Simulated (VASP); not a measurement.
Here is a VASP 6.6.1 calculation.

INCAR

```
  PREC = Accurate
  ENCUT = 520
  EDIFF = 1E-6
  ISMEAR = 0
  SIGMA = 0.15
  LREAL = F
  LASPH = T
  NELM = 100
  ALGO = Normal
  ISIF = 2
  LWAVE = F
  LCHARG = F
  NBANDS = 14
```

KPOINTS

```
Automatic mesh
0
Gamma
  18 18 18
```

POSCAR

```
TiH
1.0
    0.0000000000      2.0516219871      2.0516219871
    2.1952355262      0.0000000000      2.0516219871
    2.1952355262      2.0516219871      0.0000000000
Ti H
1 1
Direct
    0.0000000000      0.0000000000      0.0000000000
    0.5000000000      0.5000000000      0.5000000000
```

Potentials or basis: VASP PAW LDA potentials, release 64 (Ti_sv, H).

Command:

```console
$ cat potpaw_LDA.64/Ti_sv/POTCAR potpaw_LDA.64/H/POTCAR > POTCAR
$ mpirun -np 1 vasp_std > vasp.out
```

Problem. What does it give for the pressure?

Solution. -9.4 GPa.

Problem. Estimate the band gap on the k mesh.

Solution. Zero (an odd number of electrons rules out a gap without spin polarisation).

Stress tensor (GPa, compression positive):
```
-8.97  0.00  0.00
 0.00 -9.60  0.00
 0.00  0.00 -9.60
```

Caveat: the cell stands under tension; an odd number of electrons without spin polarisation forces a metal; a magnetic or distorted state may lie lower.

Timing: the LDA single point behind this (2 atoms in its input) took 36 s (wall time) on one MPI rank of Intel Xeon 6975P-C (Granite Rapids). The host was shared with other jobs.
